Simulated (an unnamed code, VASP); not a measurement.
NaZrO2 in VASP and in the unnamed code

```
Na Zr O
1.0
     5.96252    0.00000    0.00000
    -2.98126    5.16369    0.00000
     0.00000    0.00000    6.14127
Na Zr O
1 1 2
Direct
  0.66667 0.33333 0.50000
  0.33333 0.66667 0.50000
  0.33333 0.66667 0.80294
  0.33333 0.66667 0.19706
```

Alike in both runs: task relaxation of cell and atoms; functional PBE; k mesh 12 × 12 × 8; occupations gaussian, width 0.1 eV; no spin polarisation.

|  | VASP | unnamed code |
| --- | --- | --- |
| version | VASP 6.6.1 | unnamed code |
| potentials or method | VASP PAW PBE potentials, release 64 (Na_pv, Zr_sv, O) | scalar-relativistic, plane waves, PAW |
| plane-wave cutoff (eV) | 600 | 420 |
| valence electrons in the cell | 31 | 33 |

The unnamed code gave:

```
gap on the k mesh at the Fermi level, each at its own relaxed structure (eV)  : none
relaxed volume (Å³/atom)                                                      : 46.57
relaxed length of the cell vector where the two differ most in proportion (Å) : 5.986
```

Problem. Estimate VASP's values.

Solution. gap on the k mesh at the Fermi level, each at its own relaxed structure (eV): none; relaxed volume (Å³/atom): 46.06; relaxed length of the cell vector where the two differ most in proportion (Å): 5.960.

A gap of «none» marks a metal or a gap that the smearing closes. VASP's potentials hold 31 valence electrons a cell and the unnamed code's 33, so a difference there can come from the potentials and not from the codes.

Time and hardware:

|  | VASP | unnamed code |
| --- | --- | --- |
| wall time | not given | 209 s |
| run on | 1 core | 1 thread |
| processor | Intel Xeon Platinum 8259CL (Skylake/Cascade Lake) | Arm Neoverse V2 |
| launch command | `mpirun -np 1 vasp_std > vasp.out` | `dft run input.yaml --threads 1 --pin off --max-ram 2560MiB --backend cpu --events-out ev --progress --plain --runs-dir out` |

Each run was timed once on a shared host, so it is rough. The unnamed code's time covers its whole relaxation, of 6 steps. The unnamed code was a development build. These times show the scale of the cost.
